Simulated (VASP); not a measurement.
# SrVO3 (Pm-3m) in VASP: further runs

Runs on SrVO3. Level: PBE. Tasks: single point.

Everything below comes from runs of VASP 6.6.1. Logs are shortened: lines on timing, memory, paths and dates and some standing lists are left out, and cuts for length are marked.

### Step 1. The cell of the first run

It takes space group Pm-3m (No. 221, cubic). The conventional cell has a = 3.858 Å, b = 3.858 Å, c = 3.858 Å, α = 90.00°, β = 90.00°, γ = 90.00°. Within 3.6 Å of Sr (site symmetry m-3m) lie 12 O at 2.73 Å and 8 V at 3.34 Å. Within 2.6 Å of V (site symmetry m-3m) lie 6 O at 1.93 Å. O (site symmetry 4/mmm) has 2 V at 1.93 Å within 2.6 Å.

### Step 2. Single point, PBE

The input, INCAR:

```
SYSTEM = SrVO3
PREC     = Accurate       ! precision mode
ENCUT    = 520            ! plane-wave cutoff, eV
EDIFF    = 1E-7           ! SCF threshold, eV
ISMEAR   = 0              ! smearing method
SIGMA    = 0.05           ! smearing width, eV
LREAL    = .FALSE.        ! projectors in reciprocal space
LASPH    = .TRUE.         ! aspherical terms in the spheres
NELM     = 60             ! most SCF steps
ALGO     = Normal         ! electronic algorithm
ISIF     = 2              ! what is computed and relaxed
LWAVE    = .FALSE.        ! write WAVECAR
LCHARG   = .TRUE.         ! write CHGCAR
GGA      = PE             ! functional
LELF     = .TRUE.         ! ELF
LVHAR    = .TRUE.       
NBANDS   = 28             ! bands
```

The input, KPOINTS:

```
Automatic mesh
0
G
  8 8 8
  0 0 0
```

The input, POSCAR:

```
SrVO3
1.0
    3.8579762213      0.0000000000      0.0000000000
    0.0000000000      3.8579762213      0.0000000000
    0.0000000000      0.0000000000      3.8579762213
Sr V O
1 1 3
Direct
    0.5000000000      0.5000000000      0.5000000000
    0.0000000000      0.0000000000      0.0000000000
    0.5000000000      0.0000000000      0.0000000000
    0.0000000000      0.5000000000      0.0000000000
    0.0000000000      0.0000000000      0.5000000000
```

Potentials or basis: VASP PAW PBE potentials, release 64 (Sr_sv, V_sv, O).

Started as:

```sh
> cat potpaw_PBE.64/Sr_sv/POTCAR potpaw_PBE.64/V_sv/POTCAR potpaw_PBE.64/O/POTCAR > POTCAR
> mpirun -np 1 vasp_std > vasp.out
```

OUTCAR:

```text
SYSTEM = SrVO3
   PREC = Accurate
   ENCUT = 520
   EDIFF = 1E-7
   ISMEAR = 0
   LREAL = .FALSE.
   LASPH = .TRUE.
   NELM = 60
   ISIF = 2
   GGA = PE

 ion  position               nearest neighbor table
   1  0.500  0.500  0.500-   3 2.73   4 2.73   5 2.73   3 2.73   4 2.73   3 2.73   5 2.73   3 2.73
                             4 2.73   5 2.73   4 2.73   5 2.73   2 3.34   2 3.34   2 3.34   2 3.34
   2  0.000  0.000  0.000-   3 1.93   4 1.93   5 1.93   5 1.93   4 1.93   3 1.93   1 3.34   1 3.34
                             1 3.34   1 3.34   1 3.34   1 3.34   1 3.34   1 3.34
   3  0.500  0.000  0.000-   2 1.93   2 1.93   1 2.73   1 2.73   1 2.73   1 2.73
   4  0.000  0.500  0.000-   2 1.93   2 1.93   1 2.73   1 2.73   1 2.73   1 2.73
   5  0.000  0.000  0.500-   2 1.93   2 1.93   1 2.73   1 2.73   1 2.73   1 2.73

  LATTYP: Found a simple cubic cell.
 ALAT       =     3.8579762213

  Lattice vectors:

 A1 = (   3.8579762213,   0.0000000000,   0.0000000000)
 A2 = (   0.0000000000,   3.8579762213,   0.0000000000)
 A3 = (   0.0000000000,   0.0000000000,   3.8579762213)

Analysis of symmetry for initial positions (statically):
=====================================================================
 Subroutine PRICEL returns:
 Original cell was already a primitive cell.

 Routine SETGRP: Setting up the symmetry group for a
 simple cubic supercell.

 Subroutine GETGRP returns: Found 48 space group operations
 (whereof 48 operations were pure point group operations)
 out of a pool of 48 trial point group operations.

The static configuration has the point symmetry O_h .

Analysis of symmetry for dynamics (positions and initial velocities):
=====================================================================
 Subroutine PRICEL returns:
 Original cell was already a primitive cell.

 Routine SETGRP: Setting up the symmetry group for a
 simple cubic supercell.

 Subroutine GETGRP returns: Found 48 space group operations
 (whereof 48 operations were pure point group operations)
 out of a pool of 48 trial point group operations.

The dynamic configuration has the point symmetry O_h .

 Subroutine INISYM returns: Found 48 space group operations
 (whereof 48 operations are pure point group operations),
 and found     1 'primitive' translations

----------------------------------------------------------------------------------------

                                     Primitive cell

  volume of cell :      57.4220

  direct lattice vectors                    reciprocal lattice vectors
     3.857976221  0.000000000  0.000000000     0.259203256  0.000000000  0.000000000
     0.000000000  3.857976221  0.000000000     0.000000000  0.259203256  0.000000000
     0.000000000  0.000000000  3.857976221     0.000000000  0.000000000  0.259203256

  length of vectors
     3.857976221  3.857976221  3.857976221     0.259203256  0.259203256  0.259203256

  position of ions in fractional coordinates (direct lattice)
     0.500000000  0.500000000  0.500000000
     0.000000000  0.000000000  0.000000000
     0.500000000  0.000000000  0.000000000
     0.000000000  0.500000000  0.000000000
     0.000000000  0.000000000  0.500000000

  ion indices of the primitive-cell ions
   primitive index   ion index
                 1           1
                 2           2
                 3           3
                 4           4
                 5           5

----------------------------------------------------------------------------------------

 KPOINTS: Automatic mesh

Automatic generation of k-mesh.
 Grid dimensions read from file:
 generate k-points for:    8    8    8

 Generating k-lattice:

  Cartesian coordinates                     Fractional coordinates (reciprocal lattice)
     0.032400407  0.000000000  0.000000000     0.125000000  0.000000000  0.000000000
     0.000000000  0.032400407  0.000000000     0.000000000  0.125000000  0.000000000
     0.000000000  0.000000000  0.032400407     0.000000000  0.000000000  0.125000000

  Length of vectors
     0.032400407  0.032400407  0.032400407

  Shift w.r.t. Gamma in fractional coordinates (k-lattice)
     0.000000000  0.000000000  0.000000000

 Subroutine IBZKPT returns following result:
 ===========================================

 Found     35 irreducible k-points:

 Following reciprocal coordinates:
            Coordinates               Weight
  0.000000  0.000000  0.000000      1.000000
  0.125000  0.000000  0.000000      6.000000
  0.250000  0.000000  0.000000      6.000000
  0.375000  0.000000  0.000000      6.000000
  0.500000  0.000000  0.000000      3.000000
  0.125000  0.125000  0.000000     12.000000
[... 16 lines left out ...]
  0.375000  0.375000  0.125000     24.000000
  0.500000  0.375000  0.125000     24.000000
 [... further k-points ...]
   k-points           NKPTS =     35   k-points in BZ     NKDIM =     35   number of bands    NBANDS=     28
   number of dos      NEDOS =    301   number of ions     NIONS =      5
   total plane-waves  NPLWV =  27000
   dimension x,y,z NGX =    30 NGY =   30 NGZ =   30
   dimension x,y,z NGXF=    60 NGYF=   60 NGZF=   60
   ions per type =               1   1   3
   NGX,Y,Z   is equivalent  to a cutoff of  12.93, 12.93, 12.93 a.u.
   NGXF,Y,Z  is equivalent  to a cutoff of  25.85, 25.85, 25.85 a.u.
 SYSTEM =  SrVO3
   PREC   = accura    normal or accurate (medium, high low for compatibility)
   ISTART =      0    job   : 0-new  1-cont  2-samecut
   ICHARG =      2    charge: 1-file 2-atom 10-const
   ISPIN  =      1    spin polarized calculation?
   LNONCOLLINEAR =      F non collinear calculations
   LSORBIT =      F    spin-orbit coupling
   LASPH  =      T    aspherical Exc in radial PAW
   ENCUT  =  520.0 eV  38.22 Ry    6.18 a.u.   7.17  7.17  7.17*2*pi/ulx,y,z
   NELM   =     60;   NELMIN=  2; NELMDL= -5     # of ELM steps
   EDIFF  = 0.1E-06   stopping-criterion for ELM
   LREAL  =      F    real-space projection
   EDIFFG = 0.1E-05   stopping-criterion for IOM
   NSW    =      0    number of steps for IOM
   IBRION =     -1    ionic relax: 0-MD 1-quasi-New 2-CG
   NFREE  =      0    steps in history (QN), initial steepest desc. (CG)
   ISIF   =      2    stress and relaxation
   ISYM   =      2    0-nonsym 1-usesym 2-fastsym
   POTIM  = 0.5000    time-step for ionic-motion
   TEBEG  =    0.0;   TEEND  =   0.0 temperature during run
   PSTRESS=    0.0 pullay stress
   NELECT =      41.0000    total number of electrons
   NUPDOWN=      -1.0000    fix difference up-down
   EMIN   =  10.00;   EMAX   =-10.00  energy-range for DOS
   EFERMI =   0.00;   METHOD = LEGACY
   ISMEAR =     0;   SIGMA  =   0.05  broadening in eV -4-tet -1-fermi 0-gaus
   EFERMI_NEDOS =   21; number of points for ismear=-14 and -15
   IALGO  =     38    algorithm
   IMIX   =      4    mixing-type and parameters
     AMIX     =   0.40;   BMIX     =  1.00
     AMIX_MAG =   1.60;   BMIX_MAG =  1.00
  volume/ion in A,a.u.               =      11.48        77.50
  Fermi-wavevector in a.u.,A,eV,Ry     =   1.463221  2.765087 29.130284  2.141015
  Thomas-Fermi vector in A             =   2.579342
   LORBIT       =      0    0 simple, 1 ext, 2 COOP (PROOUT), +10 PAW based schemes
   GGA     = PE    functional components
   LHFCALC =     F    Hartree Fock is set to
   AEXX    =    0.0000 exact exchange contribution
   IVDW    =     0    specifies the selected vdW correction
   LEPSILON=     F    determine dielectric tensor
   LRPA    =     F    only Hartree local field effects (RPA)
 non-spin polarized calculation
 Gauss-broadening in eV      SIGMA  =   0.05
  energy-cutoff  :      520.00
  volume of cell :       57.42
 maximum number of plane-waves:      1568
 NGX is ok and might be reduce to    30
   NGX = 15   NGY = 15   NGZ = 15

 number of electron      41.0000018 magnetization

 Free energy of the ion-electron system (eV)
  ---------------------------------------------------
  ext. energy  EPLUGINS =         0.00000000
  ---------------------------------------------------
  free energy    TOTEN  =       -39.27652876 eV

  energy without entropy =      -39.27139976  energy(sigma->0) =      -39.27396426

 E-fermi :   6.3067     XC(G=0): -11.5022

 val. band max:        6.2533040468   @ k =   0.2500   0.2500   0.0000
 cond. band min:       6.3150199537   @ k =   0.2500   0.0000   0.0000
 fundamental gap:      0.0617159068
 Fermi energy:         6.3067093748

 k-point     1 :       0.0000    0.0000    0.0000
  band No.  band energies     occupation
      1     -59.7064      2.00000
      2     -33.5348      2.00000
      3     -33.5348      2.00000
      4     -33.5348      2.00000
      5     -28.4131      2.00000
      6     -13.5267      2.00000
[... 20 lines left out ...]
     27       9.7412      0.00000
     28      10.8108      0.00000

 k-point     2 :       0.1250    0.0000    0.0000
  band No.  band energies     occupation
      1     -59.7063      2.00000
      2     -33.5397      2.00000
      3     -33.5346      2.00000
      4     -33.5346      2.00000
      5     -28.4087      2.00000
      6     -13.5289      2.00000
[... 20 lines left out ...]
     27      10.0258      0.00000
     28      11.1818      0.00000

 k-point     3 :       0.2500    0.0000    0.0000
  band No.  band energies     occupation
      1     -59.7061      2.00000
      2     -33.5516      2.00000
      3     -33.5340      2.00000
      4     -33.5340      2.00000
      5     -28.3981      2.00000
      6     -13.5729      2.00000
[... 20 lines left out ...]
     27      10.7079      0.00000
     28      12.1830      0.00000

 k-point     4 :       0.3750    0.0000    0.0000
  band No.  band energies     occupation
      1     -59.7058      2.00000
      2     -33.5635      2.00000
      3     -33.5334      2.00000
      4     -33.5334      2.00000
      5     -28.3875      2.00000
      6     -13.6578      2.00000
[... 578 lines left out ...]
     27      12.5843      0.00000
     28      12.8695      0.00000

 k-point    23 :       0.3750    0.3750    0.1250
  band No.  band energies     occupation
      1     -59.7051      2.00000
      2     -33.5613      2.00000
      3     -33.5611      2.00000
      4     -33.5370      2.00000
      5     -28.3648      2.00000
      6     -13.0775      2.00000
[... 20 lines left out ...]
     27      12.6477      0.00000
     28      13.0769      0.00000

 k-point    24 :       0.5000    0.3750    0.1250
  band No.  band energies     occupation
      1     -59.7050      2.00000
      2     -33.5660      2.00000
      3     -33.5609      2.00000
      4     -33.5367      2.00000
      5     -28.3614      2.00000
      6     -12.9765      2.00000
[... 20 lines left out ...]
     27      12.6442      0.00000
     28      13.2034      0.00000

 [... further k-points ...]

------------------------ aborting loop because EDIFF is reached ----------------------------------------

  FORCE on cell =-STRESS in cart. coord.  units (eV):
  Direction    XX          YY          ZZ          XY          YZ          ZX
  --------------------------------------------------------------------------------------
  -------------------------------------------------------------------------------------
  Total        0.2990217      0.2990217      0.2990217     -0.0000000      0.0000000      0.0000000
  in kB        8.3432392      8.3432392      8.3432392     -0.0000000      0.0000000      0.0000000
  external PRESSURE =       8.3432392 kB  Pullay stress =       0.0000000 kB

 VOLUME and BASIS-vectors are now :
 -----------------------------------------------------------------------------
  energy-cutoff  :      520.00
  volume of cell :       57.42
      direct lattice vectors                 reciprocal lattice vectors
     3.857976221  0.000000000  0.000000000     0.259203256  0.000000000  0.000000000
     0.000000000  3.857976221  0.000000000     0.000000000  0.259203256  0.000000000
     0.000000000  0.000000000  3.857976221     0.000000000  0.000000000  0.259203256

 POSITION                                       TOTAL-FORCE (eV/Angst)
 -----------------------------------------------------------------------------------
      1.92899      1.92899      1.92899         0.000000      0.000000      0.000000
      0.00000      0.00000      0.00000         0.000000      0.000000      0.000000
      1.92899      0.00000      0.00000         0.000000      0.000000      0.000000
      0.00000      1.92899      0.00000         0.000000      0.000000      0.000000
      0.00000      0.00000      1.92899         0.000000      0.000000      0.000000
 -----------------------------------------------------------------------------------
    total drift:                                0.000000     -0.000000      0.000000

  FREE ENERGIE OF THE ION-ELECTRON SYSTEM (eV)
  ---------------------------------------------------
  free  energy   TOTEN  =       -39.2765287578 eV

  energy  without entropy=      -39.2713997623  energy(sigma->0) =      -39.27396426
```

Wall time 2.3 min (1 thread of Intel Xeon 8259CL, shared host); peak memory 0.21 GiB.

Results:

* Free energy: -39.2765 eV
* Pressure: 0.8 GPa
* Band gap on the k mesh: zero (an odd number of electrons rules out a gap without spin polarisation)

Caveat: an odd number of electrons without spin polarisation forces a metal; a magnetic or distorted state may lie lower; the run has no spin polarisation; semilocal functionals often make such compounds metallic where correlation or magnetic order opens a gap, which also shifts bond lengths. With open d or f shells a metallic result of PBE can be an artefact of self-interaction; +U or a hybrid may open a gap.

### Step 3. Single point, PBE, collinear spin (11.48 Å³/atom)

The input, INCAR:

```
SYSTEM = SrVO3
PREC     = Accurate       ! precision mode
ENCUT    = 520            ! plane-wave cutoff, eV
EDIFF    = 1E-6           ! SCF threshold, eV
ISMEAR   = 0              ! smearing method
SIGMA    = 0.05           ! smearing width, eV
LREAL    = .FALSE.        ! projectors in reciprocal space
LASPH    = .TRUE.         ! aspherical terms in the spheres
NELM     = 150            ! most SCF steps
ALGO     = Normal         ! electronic algorithm
ISIF     = 2              ! what is computed and relaxed
LWAVE    = .FALSE.        ! write WAVECAR
LCHARG   = .FALSE.        ! write CHGCAR
ISPIN    = 2              ! spin polarisation
MAGMOM   = 0 0.13 0 0 0   ! initial moments
LORBIT   = 11             ! projections on sites
LMAXMIX  = 4              ! l up to which the mixer works
GGA      = PE             ! functional
NBANDS   = 32             ! bands
```

KPOINTS is that of step 2.

POSCAR is that of step 2.

Potentials or basis: VASP PAW PBE potentials, release 64 (Sr_sv, V_sv, O).

Started as:

```sh
> cat potpaw_PBE.64/Sr_sv/POTCAR potpaw_PBE.64/V_sv/POTCAR potpaw_PBE.64/O/POTCAR > POTCAR
> mpirun -np 1 vasp_std > vasp.out
```

Run time: 3.7 min. Hardware: 1 thread of Intel Xeon 8259CL, shared host; peak memory 0.26 GiB.

Results (log left out):

```
Free energy                                           : -39.2785 eV
Pressure                                              : 0.9 GPa
Net moment                                            : 0.15 μB per cell
Site moments                                          : Sr +0.00; V +0.14; O +0.00 μB
Valence electrons inside the program's atomic spheres : Sr 8.01; V 11.56; O 5.04
```

Levels at points of the mesh, in eV from the Fermi level:
Spin up:
```
           k point  band 16  band 17  band 18  band 19  band 20  band 21  band 22  band 23  band 24  band 25
(0.00, 0.00, 0.00)    -3.31    -3.31    -2.50    -2.50    -2.50    -1.12    -1.12    -1.12     1.10     1.10
(0.50, 0.00, 0.00)    -4.62    -4.62    -4.15    -2.93    -2.93    -1.00     0.77     0.77     1.11     3.37
(0.50, 0.50, 0.00)    -5.14    -4.19    -3.69    -3.69    -2.20     0.75     0.75     1.10     2.11     5.24
(0.50, 0.50, 0.50)    -5.96    -5.96    -2.11    -2.11    -2.11     1.32     1.32     1.32     5.09     5.09
```
Spin down:
| k point | band 17 | band 18 | band 19 | band 20 | band 21 | band 22 | band 23 | band 24 |
| --- | --- | --- | --- | --- | --- | --- | --- | --- |
| (0.00, 0.00, 0.00) | -3.30 | -2.50 | -2.50 | -2.50 | -0.96 | -0.96 | -0.96 | 1.18 |
| (0.50, 0.00, 0.00) | -4.58 | -4.15 | -2.93 | -2.93 | -0.83 | 0.92 | 0.92 | 1.19 |
| (0.50, 0.50, 0.00) | -4.18 | -3.69 | -3.69 | -2.20 | 0.90 | 0.90 | 1.26 | 2.18 |
| (0.50, 0.50, 0.50) | -5.93 | -2.10 | -2.10 | -2.10 | 1.48 | 1.48 | 1.48 | 5.09 |

Caveat: semilocal functionals often make such compounds metallic where correlation or magnetic order opens a gap, which also shifts bond lengths.

(Part 1 of 2 ends here.)

The gap in the log of VASP goes by the Fermi energy; the results here count the filled bands.